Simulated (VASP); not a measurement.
A run of VASP 6.6.1 is set up as follows.

The input INCAR:

```
SYSTEM = TiAl
PREC = Accurate ; ENCUT = 600
EDIFF = 1E-7 ; ISMEAR = 0
SIGMA = 0.1 ; LREAL = .FALSE.
LASPH = .TRUE. ; NELM = 60
ALGO = Normal ; ISIF = 3
LWAVE = .FALSE. ; LCHARG = .FALSE.
GGA = PE ; IBRION = 2
NSW = 80 ; EDIFFG = -0.01
```

File KPOINTS:

```
Automatic mesh
0
G
  14 14 10
  0 0 0
```

The input POSCAR:

```
TiAl
1.0
    2.8105265725      0.0000000000      0.0000000000
    0.0000000000      2.8105265725      0.0000000000
    0.0000000000      0.0000000000      3.9591554152
Ti Al
1 1
Direct
    0.5000000000      0.5000000000      0.5000000000
    0.0000000000      0.0000000000      0.0000000000
```

Potentials or basis: VASP PAW PBE potentials, release 64 (Ti_sv, Al).

Launch:

```bash
$ cat potpaw_PBE.64/Ti_sv/POTCAR potpaw_PBE.64/Al/POTCAR > POTCAR
$ mpirun -np 1 vasp_std > vasp.out
```

(1) What does it give for the relaxed volume?

(2) Estimate the space group after relaxing (to 0.1 Å).

(3) What does it give for the band gap on the k mesh?

Results:

(1) 16.24 Å³/atom.

(2) P4/mmm (No. 123).

(3) zero (an odd number of electrons rules out a gap without spin polarisation).

Timing: the PBE cell relaxation behind this (2 atoms in its input) needed 2.8 min of wall time on one MPI rank of Intel Xeon Platinum 8259CL (Skylake/Cascade Lake). The host was shared, so the time is rough.
